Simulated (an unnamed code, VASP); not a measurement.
# C in VASP and in the unnamed code

File INCAR:

```
SYSTEM = C
PREC = Accurate
ENCUT = 520
EDIFF = 1E-6
ISMEAR = 0
SIGMA = 0.05
LREAL = .FALSE.
LASPH = .TRUE.
NELM = 80
ALGO = Normal
ISIF = 2
LWAVE = .FALSE.
LCHARG = .TRUE.
LELF = .TRUE.
LVHAR = .TRUE.
NBANDS = 11
```

KPOINTS

```
regular mesh
0
G
  12 12 12
  0 0 0
```

The input POSCAR:

```
C
1.0
    0.0000000000      1.8512892956      1.7220693028
    1.8512892956      0.0000000000      1.7220693028
    1.8512892956      1.8512892956      0.0000000000
C
2
Direct
    0.5000000000      0.5000000000      0.5000000000
    0.7500000000      0.7500000000      0.7500000000
```

Input for the unnamed code:

```yaml
crystal:
  lattice:
    - [0.0, 1.8512892956, 1.7220693028]
    - [1.8512892956, 0.0, 1.7220693028]
    - [1.8512892956, 1.8512892956, 0.0]
  atoms:
    - { symbol: C, position: [0.5, 0.5, 0.5] }
    - { symbol: C, position: [0.75, 0.75, 0.75] }
basis:
  ecutwfc: 520.0
kpoints:
  mp_grid: { grid: [12, 12, 12] }
hamiltonian:
  xc: lda
  pseudopotentials: { kind: paw, paw: { folder: soft_1 } }
scf:
  occupations: { method: gaussian, width: 0.05 }
output:
  forces: true
  stress: true
  eigenvalues: true
```

Alike in both runs: task single point; functional LDA; k mesh 12 × 12 × 12; occupations gaussian, width 0.05 eV; no spin polarisation.

|  | VASP | unnamed code |
| --- | --- | --- |
| version | VASP 6.6.1 | unnamed code |
| potentials or method | VASP PAW LDA potentials, release 64 (C), cutoff 520 eV | scalar-relativistic, plane waves, PAW |
| valence electrons in the cell | 8 | 8 |

VASP gave:

- gap on the k mesh at the Fermi level (eV): 2.31
- least direct gap on the mesh (eV): 4.25
- pressure (GPa): -27.1
- traceless stress, the component that is largest in VASP (GPa): 39.55

Estimate the unnamed code's values.

gap on the k mesh at the Fermi level (eV): 2.31; least direct gap on the mesh (eV): 4.25; pressure (GPa): -28.5; traceless stress, the component that is largest in VASP (GPa): 39.61.

LDA's correlation is that of Perdew and Zunger in VASP and of Perdew and Wang (1992) in the unnamed code.

Cost of the runs:

- unnamed code: 1.2 s of wall time on 1 thread of an Arm Neoverse V2, started by `dft run input.yaml --threads 1 --pin off --max-ram 2048MiB --backend cpu --events-out ev --progress --plain --runs-dir out`.

Each run was timed once on a shared host, so it is rough. A time includes anything else that the run computed. The unnamed code was a development build.
